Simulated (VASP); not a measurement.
A run of VASP 6.6.1 is set up as follows.

File INCAR:

```
PREC = Accurate
ENCUT = 600
EDIFF = 1E-6
ISMEAR = 0
SIGMA = 0.05
LREAL = False
LASPH = True
NELM = 200
ALGO = Normal
ISIF = 2
LWAVE = False
LCHARG = False
ISPIN = 2
MAGMOM = 4 0 0 0 0 0 0 0 0 0 0 0
LORBIT = 11
NUPDOWN = 4.0
LMAXMIX = 4
GGA = PS
NBANDS = 73
GGA_COMPAT = False
```

File KPOINTS:

```
regular mesh
0
Gamma
  4 4 4
```

POSCAR

```
NbCu7O4
1.0
    0.0000000000      4.2696000000      4.2696000000
    4.2696000000      0.0000000000      4.2696000000
    4.2696000000      4.2696000000      0.0000000000
Nb Cu O
1 7 4
Direct
    0.1250000000      0.1250000000      0.1250000000
    0.6250000000      0.6250000000      0.6250000000
    0.1250000000      0.1250000000      0.6250000000
    0.6250000000      0.6250000000      0.1250000000
    0.6250000000      0.1250000000      0.1250000000
    0.1250000000      0.6250000000      0.6250000000
    0.1250000000      0.6250000000      0.1250000000
    0.6250000000      0.1250000000      0.6250000000
    0.9913073566      0.9913073566      0.9913073566
    0.5024377478      0.5024377478      0.5024377478
    0.2586926434      0.2586926434      0.2586926434
    0.7475622522      0.7475622522      0.7475622522
```

Potentials or basis: VASP PAW PBE potentials, release 64 (Nb_sv, Cu, O).

Run with:

```bash
$ cat potpaw_PBE.64/Nb_sv/POTCAR potpaw_PBE.64/Cu/POTCAR potpaw_PBE.64/O/POTCAR > POTCAR
$ mpirun -np 1 vasp_std > vasp.out
```

Predict the largest force.

1.095 eV/Å.

What does it give for the pressure?

3.8 GPa.

Forces in eV/Å, atoms in the order of the input:
```
Nb   0.000  0.000  0.000
Cu   0.000  0.000  0.000
Cu   0.000  0.000  0.000
Cu   0.000  0.000  0.000
Cu   0.000  0.000  0.000
Cu   0.000  0.000  0.000
Cu   0.000  0.000  0.000
Cu   0.000  0.000  0.000
O   -0.632 -0.632 -0.632
O   -0.112 -0.112 -0.112
O    0.632  0.632  0.632
O    0.112  0.112  0.112
```

Caveat: the cell stands under pressure; the PAW data sets were made with another functional, which shifts forces and pressure a little; the total moment is fixed, so each spin has its own Fermi level and the state may be an excited one.

The PBEsol single point behind this (12 atoms in its input) took 19 min (wall time) on one MPI rank of Intel Xeon 8259CL. The host was shared with other jobs.
